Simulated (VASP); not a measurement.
Runs of VASP 6.6.1 on TiGe. The structure is that of space group F-43m (No. 216), or close to it. The cells are those of the table. 

| task | cell | gap on the mesh (eV) | pressure (GPa) |
| --- | --- | --- | --- |
| single point | a = 3.704 Å, angles 60.0°, 2 atoms | none | (a) |
| single point | a = 3.969 Å, angles 60.0°, 2 atoms | (b) | 6.0 |
| relaxation of cell and atoms | relaxed to 3 GPa from a = 4.074 Å, angles 60.0°, 2 atoms | 0.09 | 3.0 |
| single point | a = 3.638 Å, angles 60.0°, 2 atoms | none | 42.2 |
| single point | a = 3.784 Å, angles 60.0°, 2 atoms | none | 22.1 |

Alike in all rows: level PBEsol; potentials or basis VASP PAW PBE potentials, release 64 (Ti_sv, Ge_d); no spin polarisation; k mesh 10 × 10 × 10; cutoff (eV) 500; smearing gaussian 0.01 eV.

Q: Estimate the missing entries.

A: (a) 32.1; (b) 0.03.

Caveats: the PAW data sets were made with another functional, which shifts forces and pressure a little; the cell stands under pressure (at least some runs); the cell is relaxed towards a set pressure, so the run minimises the enthalpy, not the energy (at least some runs).

A k mesh can miss the band edges, and the runs leave out spin-orbit coupling on Ge.

A gap of «none» marks levels without a gap at the run's occupations.

Wall times with 2 atoms in the input: PBEsol single point (4 runs), 31 to 64 s each; PBEsol cell relaxation, 3.5 min. They ran on one MPI rank of Intel Xeon (Emerald Rapids) or Intel Xeon 8481C. Launch command: `mpirun -np 1 vasp_std > vasp.out`. This isn't a like-for-like benchmark. The hosts were shared with other jobs, which can slow a run.
